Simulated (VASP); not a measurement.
# TiTe2 (P-3m1) in VASP: single point with PBE

Aim: the single point of TiTe2 with PBE.

Program: VASP 6.6.1. These are calculated values, not measurements. Logs are shortened: lines on timing, memory, paths and dates and some standing lists are left out, and cuts for length are marked.

## (1) The cell of the first run

It takes space group P-3m1 (No. 164, trigonal). The conventional cell has a = 3.757 Å, b = 3.757 Å, c = 7.059 Å, α = 90.00°, β = 90.00°, γ = 120.00°. Ti (site symmetry -3m) has 6 Te at 2.78 Å and 6 Ti at 3.76 Å within 3.8 Å. Te (site symmetry 3m) has 3 Ti at 2.78 Å and 6 Te at 3.76 Å within 3.8 Å.

## (2) Single point, PBE, non-collinear spin, zero start, spin-orbit coupling

Contents of POSCAR:

```
TiTe2
1.0
    3.7571113946      0.0000000000      0.0000000000
   -1.8785556973      3.2537539126      0.0000000000
    0.0000000000      0.0000000000      7.0588037334
Ti Te
1 2
Direct
    0.0000000000      0.0000000000      0.0000000000
    0.3333333333      0.6666666667      0.2465654568
    0.6666666667      0.3333333333      0.7534345432
```

Contents of INCAR.step1:

```
SYSTEM = TiTe2
PREC = Accurate
ENCUT = 520
EDIFF = 1E-7
ISMEAR = 0
SIGMA = 0.05
LREAL = .False.
LASPH = .True.
NELM = 150
ALGO = Fast
ISIF = 2
LWAVE = .False.
LCHARG = .True.
MAGMOM = 0 0 0 0 0 0 0 0 0
LSORBIT = .True.
GGA_COMPAT = .False.
LORBMOM = .True.
LMAXMIX = 4
GGA = PE
NBANDS = 37
KPAR = 4
```

Contents of KPOINTS.step1:

```
Automatic mesh
0
Gamma
  10 10 6
  0 0 0
```

Contents of INCAR.step2:

```
SYSTEM = TiTe2
PREC = Accurate
ENCUT = 520
EDIFF = 1E-7
ISMEAR = -5
SIGMA = 0.05
LREAL = .False.
LASPH = .True.
NELM = 150
ALGO = Fast
ISIF = 2
LWAVE = .False.
LCHARG = .False.
MAGMOM = 0 0 0 0 0 0 0 0 0
LORBIT = 11
LSORBIT = .True.
GGA_COMPAT = .False.
LORBMOM = .True.
LMAXMIX = 4
GGA = PE
NEDOS = 1001
ICHARG = 11
KPAR = 4
```

Contents of KPOINTS.step2:

```
Automatic mesh
0
Gamma
  15 15 9
  0 0 0
```

Potentials or basis: VASP PAW PBE potentials, release 64 (Ti_sv, Te).

Command:

```bash
> cat potpaw_PBE.64/Ti_sv/POTCAR potpaw_PBE.64/Te/POTCAR > POTCAR
> cp INCAR.step1 INCAR
> cp KPOINTS.step1 KPOINTS
> mpirun -np 4 vasp_ncl > vasp.out
> cp INCAR.step2 INCAR
> cp KPOINTS.step2 KPOINTS
> mpirun -np 4 vasp_ncl > vasp.out
```

OUTCAR:

```text
SYSTEM = TiTe2
   PREC = Accurate
   ENCUT = 520
   EDIFF = 1E-7
   ISMEAR = -5
   LREAL = .False.
   LASPH = .True.
   NELM = 150
   ISIF = 2
   LORBIT = 11
   LSORBIT = .True.
   GGA = PE
   ICHARG = 11

 ion  position               nearest neighbor table
   1  0.000  0.000  0.000-   2 2.78   3 2.78   3 2.78   2 2.78   3 2.78   2 2.78
   2  0.333  0.667  0.247-   1 2.78   1 2.78   1 2.78
   3  0.667  0.333  0.753-   1 2.78   1 2.78   1 2.78

  LATTYP: Found a hexagonal cell.
 ALAT       =     3.7571113946
 C/A-ratio  =     1.8787847876

  Lattice vectors:

 A1 = (   3.7571113946,   0.0000000000,   0.0000000000)
 A2 = (  -1.8785556973,   3.2537539126,   0.0000000000)
 A3 = (   0.0000000000,   0.0000000000,   7.0588037334)

Analysis of symmetry for initial positions (statically):
=====================================================================
 Subroutine PRICEL returns:
 Original cell was already a primitive cell.

 Routine SETGRP: Setting up the symmetry group for a
 hexagonal supercell.

 Subroutine GETGRP returns: Found 12 space group operations
 (whereof 12 operations were pure point group operations)
 out of a pool of 24 trial point group operations.

The static configuration has the point symmetry D_3d.

Analysis of symmetry for dynamics (positions and initial velocities):
=====================================================================
 Subroutine PRICEL returns:
 Original cell was already a primitive cell.

 Routine SETGRP: Setting up the symmetry group for a
 hexagonal supercell.

 Subroutine GETGRP returns: Found 12 space group operations
 (whereof 12 operations were pure point group operations)
 out of a pool of 24 trial point group operations.

The dynamic configuration has the point symmetry D_3d.

Analysis of structural, dynamic, and magnetic symmetry:
=====================================================================
 Subroutine PRICEL returns:
 Original cell was already a primitive cell.

 Routine SETGRP: Setting up the symmetry group for a
 hexagonal supercell.

 Subroutine GETGRP returns: Found 12 space group operations
 (whereof 12 operations were pure point group operations)
 out of a pool of 24 trial point group operations.

The overall configuration has the point symmetry D_3d.

 Subroutine INISYM returns: Found 12 space group operations
 (whereof 12 operations are pure point group operations),
 and found     1 'primitive' translations

----------------------------------------------------------------------------------------

                                     Primitive cell

  volume of cell :      86.2919

  direct lattice vectors                    reciprocal lattice vectors
     3.757111395  0.000000000  0.000000000     0.266161925  0.153668659  0.000000000
    -1.878555697  3.253753913  0.000000000     0.000000000  0.307337318  0.000000000
     0.000000000  0.000000000  7.058803733     0.000000000  0.000000000  0.141667064

  length of vectors
     3.757111395  3.757111395  7.058803733     0.307337318  0.307337318  0.141667064

  position of ions in fractional coordinates (direct lattice)
     0.000000000  0.000000000  0.000000000
     0.333333333  0.666666667  0.246565457
     0.666666667  0.333333333  0.753434543

  ion indices of the primitive-cell ions
   primitive index   ion index
                 1           1
                 2           2
                 3           3

----------------------------------------------------------------------------------------

 KPOINTS: Automatic mesh

Automatic generation of k-mesh.
 Grid dimensions read from file:
 generate k-points for:   15   15    9

 Generating k-lattice:

  Cartesian coordinates                     Fractional coordinates (reciprocal lattice)
     0.017744128  0.010244577  0.000000000     0.066666667  0.000000000  0.000000000
     0.000000000  0.020489155  0.000000000     0.000000000  0.066666667  0.000000000
     0.000000000  0.000000000  0.015740785     0.000000000  0.000000000  0.111111111

  Length of vectors
     0.020489155  0.020489155  0.015740785

  Shift w.r.t. Gamma in fractional coordinates (k-lattice)
     0.000000000  0.000000000  0.000000000

 TETIRR: Found   2940 inequivalent tetrahedra from    12150

 Subroutine IBZKPT returns following result:
 ===========================================

 Found    211 irreducible k-points:

 Following reciprocal coordinates:
            Coordinates               Weight
  0.000000  0.000000  0.000000      1.000000
  0.066667  0.000000  0.000000      6.000000
  0.133333  0.000000  0.000000      6.000000
  0.200000  0.000000  0.000000      6.000000
[... 47 lines left out ...]
   POTIM  = 0.5000    time-step for ionic-motion
   TEBEG  =    0.0;   TEEND  =   0.0 temperature during run
   PSTRESS=    0.0 pullay stress
   NELECT =      24.0000    total number of electrons
   NUPDOWN=      -1.0000    fix difference up-down
   EMIN   =  10.00;   EMAX   =-10.00  energy-range for DOS
   EFERMI =   0.00;   METHOD = LEGACY
   ISMEAR =    -5;   SIGMA  =   0.05  broadening in eV -4-tet -1-fermi 0-gaus
   EFERMI_NEDOS =   21; number of points for ismear=-14 and -15
   IALGO  =     68    algorithm
   IMIX   =      4    mixing-type and parameters
     AMIX     =   0.40;   BMIX     =  1.00
     AMIX_MAG =   1.60;   BMIX_MAG =  1.00
  volume/ion in A,a.u.               =      28.76       194.11
  Fermi-wavevector in a.u.,A,eV,Ry     =   1.068617  2.019393 15.537059  1.141942
  Thomas-Fermi vector in A             =   2.204270
   LORBIT       =     11    0 simple, 1 ext, 2 COOP (PROOUT), +10 PAW based schemes
   GGA     = PE    functional components
   LHFCALC =     F    Hartree Fock is set to
   AEXX    =    0.0000 exact exchange contribution
   IVDW    =     0    specifies the selected vdW correction
   LEPSILON=     F    determine dielectric tensor
   LRPA    =     F    only Hartree local field effects (RPA)
 RMM-DIIS sequential band-by-band and
 Fermi weights with tetrahedron method with Bloechl corrections
  energy-cutoff  :      520.00
  volume of cell :       86.29
 maximum number of plane-waves:      4686

 number of electron      23.9999995 magnetization      -0.0000000      0.0000000      0.0000000

 Free energy of the ion-electron system (eV)
  ---------------------------------------------------
  ext. energy  EPLUGINS =         0.00000000
  ---------------------------------------------------
  free energy    TOTEN  =       -16.43559449 eV

  energy without entropy =      -16.43559449  energy(sigma->0) =      -16.43559449

 E-fermi :   6.0154     XC(G=0):  -9.4400

 val. band max:        6.0570886500   @ k =   0.0667   0.0000   0.2222
 cond. band min:       5.9751553904   @ k =   0.4000  -0.0000   0.0000
 fundamental gap:     -0.0819332596
 Fermi energy:         6.0154385479

 k-point     1 :       0.0000    0.0000    0.0000
  band No.  band energies     occupation
      1     -51.5265      1.00000
      2     -51.5265      1.00000
      3     -28.2001      1.00000
      4     -28.2001      1.00000
      5     -27.5625      1.00000
      6     -27.5625      1.00000
[... 829 lines left out ...]
     31       8.1020      0.00000
     32       8.1048      0.00000

 [... further k-points ...]

------------------------ aborting loop because EDIFF is reached ----------------------------------------

  FORCE on cell =-STRESS in cart. coord.  units (eV):
  Direction    XX          YY          ZZ          XY          YZ          ZX
  --------------------------------------------------------------------------------------
  -------------------------------------------------------------------------------------
  Total        0.0682927      0.0682927     -0.0852203      0.0000000     -0.0000000      0.0000000
  in kB        1.2679874      1.2679874     -1.5822809      0.0000000     -0.0000000      0.0000000
  external PRESSURE =       0.3178980 kB  Pullay stress =       0.0000000 kB

 VOLUME and BASIS-vectors are now :
 -----------------------------------------------------------------------------
  energy-cutoff  :      520.00
  volume of cell :       86.29
      direct lattice vectors                 reciprocal lattice vectors
     3.757111395  0.000000000  0.000000000     0.266161925  0.153668659  0.000000000
    -1.878555697  3.253753913  0.000000000     0.000000000  0.307337318  0.000000000
     0.000000000  0.000000000  7.058803733     0.000000000  0.000000000  0.141667064

 POSITION                                       TOTAL-FORCE (eV/Angst)
 -----------------------------------------------------------------------------------
      0.00000      0.00000      0.00000        -0.000000      0.000000      0.000000
     -0.00000      2.16917      1.74046        -0.000000      0.000000     -0.000995
      1.87856      1.08458      5.31835         0.000000     -0.000000      0.000995
 -----------------------------------------------------------------------------------
    total drift:                                0.000000      0.000000     -0.000000

  FREE ENERGIE OF THE ION-ELECTRON SYSTEM (eV)
  ---------------------------------------------------
  free  energy   TOTEN  =       -16.4355944850 eV

  energy  without entropy=      -16.4355944850  energy(sigma->0) =      -16.43559449

 orbital moment (x)

 # of ion     p       d       tot
 ----------------------------------------
  1         0.000  -0.000  -0.000
  2         0.000   0.000   0.000
  3         0.000   0.000   0.000
 ----------------------------------------
            0.000  -0.000  -0.000

 orbital moment (y)

 # of ion     p       d       tot
 ----------------------------------------
  1         0.000  -0.000  -0.000
  2        -0.000   0.000  -0.000
  3        -0.000   0.000  -0.000
 ----------------------------------------
           -0.000  -0.000  -0.000

 orbital moment (z)

 # of ion     p       d       tot
 ----------------------------------------
  1         0.000  -0.000  -0.000
  2         0.000   0.000   0.000
  3         0.000   0.000   0.000
 ----------------------------------------
            0.000  -0.000  -0.000

 Spin-Orbit-Coupling matrix elements

 Ion:    1  E_soc:     -0.0144632
 l=   1
     0.0000000    -0.0018688    -0.0018346
    -0.0018688     0.0000000    -0.0018688
    -0.0018346    -0.0018688     0.0000000
 l=   2
     0.0000000    -0.0001522     0.0000000    -0.0001522    -0.0003251
    -0.0001522     0.0000000    -0.0002611    -0.0002034    -0.0001522
     0.0000000    -0.0002611     0.0000000    -0.0002611     0.0000000
    -0.0001522    -0.0002034    -0.0002611     0.0000000    -0.0001522
    -0.0003251    -0.0001522     0.0000000    -0.0001522     0.0000000
 l=   3
     0.0000000     0.0000000     0.0000000     0.0000000     0.0000000     0.0000000     0.0000000
     0.0000000     0.0000000     0.0000000     0.0000000     0.0000000     0.0000000     0.0000000
     0.0000000     0.0000000     0.0000000     0.0000000     0.0000000     0.0000000     0.0000000
     0.0000000     0.0000000     0.0000000     0.0000000     0.0000000     0.0000000     0.0000000
[... 29 lines left out ...]
 l=   2
     0.0000000    -0.0000163     0.0000000    -0.0000163    -0.0000846
    -0.0000163     0.0000000    -0.0000158     0.0000232    -0.0000163
     0.0000000    -0.0000158     0.0000000    -0.0000158     0.0000000
    -0.0000163     0.0000232    -0.0000158     0.0000000    -0.0000163
    -0.0000846    -0.0000163     0.0000000    -0.0000163     0.0000000
 l=   3
     0.0000000     0.0000000     0.0000000     0.0000000     0.0000000     0.0000000     0.0000000
     0.0000000     0.0000000     0.0000000     0.0000000     0.0000000     0.0000000     0.0000000
     0.0000000     0.0000000     0.0000000     0.0000000     0.0000000     0.0000000     0.0000000
     0.0000000     0.0000000     0.0000000     0.0000000     0.0000000     0.0000000     0.0000000
     0.0000000     0.0000000     0.0000000     0.0000000     0.0000000     0.0000000     0.0000000
     0.0000000     0.0000000     0.0000000     0.0000000     0.0000000     0.0000000     0.0000000
     0.0000000     0.0000000     0.0000000     0.0000000     0.0000000     0.0000000     0.0000000

 total charge

# of ion       s       p       d       tot
------------------------------------------
    1        2.167   6.119   1.858  10.144
    2        1.383   1.995   0.035   3.413
    3        1.383   1.995   0.035   3.413
--------------------------------------------------
tot          4.934  10.109   1.928  16.971

 magnetization (x)

# of ion       s       p       d       tot
------------------------------------------
    1        0.000   0.000   0.000   0.000
    2        0.000   0.000   0.000   0.000
    3        0.000  -0.000   0.000  -0.000
--------------------------------------------------
tot          0.000   0.000   0.000   0.000

 magnetization (y)

# of ion       s       p       d       tot
------------------------------------------
    1        0.000   0.000   0.000   0.000
    2        0.000   0.000   0.000   0.000
    3        0.000   0.000   0.000   0.000
--------------------------------------------------
tot          0.000   0.000   0.000   0.000

 magnetization (z)

# of ion       s       p       d       tot
------------------------------------------
    1        0.000   0.000   0.000   0.000
    2        0.000   0.000   0.000   0.000
    3        0.000   0.000   0.000   0.000
--------------------------------------------------
tot          0.000   0.000   0.000   0.000
```

Run time: 39 min. Hardware: 4 MPI ranks of Oxide Virtual Turin-like, shared host; peak memory 0.91 GiB.

Results:

* Net moment: 0.00 μB per cell
* Valence electrons inside the program's atomic spheres: Ti 10.14; Te 3.41

Moments on the atoms (μB; x, y, z):
```
Ti  0.00 0.00 0.00
Te  0.00 0.00 0.00
Te  0.00 0.00 0.00
```

Caveat: this functional lacks dispersion, which binds layers or chains, so the pressure and a relaxed spacing across them are unreliable.
